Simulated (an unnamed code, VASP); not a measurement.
**Pt in VASP and in the unnamed code**

The input INCAR:

```
SYSTEM = Pt
PREC = Accurate ; ENCUT = 520
EDIFF = 1E-6 ; ISMEAR = -1
SIGMA = 0.08 ; LREAL = .False.
LASPH = .True. ; NELM = 100
ALGO = Normal ; ISIF = 2
LWAVE = .False. ; LCHARG = .False.
LDIPOL = .True. ; IDIPOL = 3
DIPOL = 0.5 0.5 0.500 ; GGA = PE
NBANDS = 39
```

The input KPOINTS:

```
Automatic mesh
0
Gamma
  12 12 1
  0 0 0
```

The input POSCAR:

```
Pt
1.0
    2.8080030017      0.0000000000      0.0000000000
    0.0000000000      2.8080030017      0.0000000000
    0.0000000000      0.0000000000     25.9278000000
Pt
6
Direct
    0.2500000000      0.2500000000      0.3085493212
    0.7500000000      0.7500000000      0.3851295927
    0.2500000000      0.2500000000      0.4617098642
    0.7500000000      0.7500000000      0.5382901358
    0.2500000000      0.2500000000      0.6148704073
    0.7500000000      0.7500000000      0.6914506788
```

Input for the unnamed code:

```yaml
crystal:
  lattice:
    - [2.8080030017, 0.0, 0.0]
    - [0.0, 2.8080030017, 0.0]
    - [0.0, 0.0, 25.9278]
  atoms:
    - { symbol: Pt, position: [0.25, 0.25, 0.3085493212] }
    - { symbol: Pt, position: [0.75, 0.75, 0.3851295927] }
    - { symbol: Pt, position: [0.25, 0.25, 0.4617098642] }
    - { symbol: Pt, position: [0.75, 0.75, 0.5382901358] }
    - { symbol: Pt, position: [0.25, 0.25, 0.6148704073] }
    - { symbol: Pt, position: [0.75, 0.75, 0.6914506788] }
kpoints:
  mp_grid: { grid: [12, 12, 1] }
scf:
  occupations: { method: fermi_dirac, width: 0.08 }
hamiltonian:
  xc: pbe
  pseudopotentials: { kind: paw }
output:
  forces: true
  stress: true
  eigenvalues: true
  populations: true
efield:
  axis: 3
  amplitude: 0
  dipole_correction: true
```

Alike in both runs: task single point; functional PBE; k mesh 12 × 12 × 1; occupations fermi-dirac, width 0.08 eV; no spin polarisation.

|  | VASP | unnamed code |
| --- | --- | --- |
| version | VASP 6.6.1 | unnamed code |
| potentials or method | VASP PAW PBE potentials, release 64 (Pt) | PAW with the unnamed code's default frozen-core files, scalar-relativistic |
| plane-wave cutoff (eV) | 520 | 420 |
| valence electrons in the cell | 60 | 108 |

VASP gave:

- rms of the force components (eV/Å): 0.134

**Question.** Which values does the unnamed code return?

**Answer.** rms of the force components (eV/Å): 0.131.

Atom by atom the forces differ by 0.005 eV/Å (rms over components). VASP's potentials hold 60 valence electrons a cell and the unnamed code's 108, so a difference there can come from the potentials and not from the codes.

Spin-orbit coupling is off throughout.

How long it took:

|  | VASP | unnamed code |
| --- | --- | --- |
| wall time | not given | 15 s |
| run on | 1 core | 2 threads |
| processor | Intel Xeon 6975P-C (Granite Rapids) | Intel Xeon Platinum 8375C (Ice Lake) |
| launch command | `mpirun -np 1 vasp_std > vasp.out` | `dft run input.yaml --threads 2 --pin off --max-ram 4096MiB --backend cpu --events-out ev --progress --plain --runs-dir out` |

Each time is that of a single run on a shared host, so it is rough. A run may also have computed things that aren't shown. The unnamed code was a development build. These times show the scale of the cost.
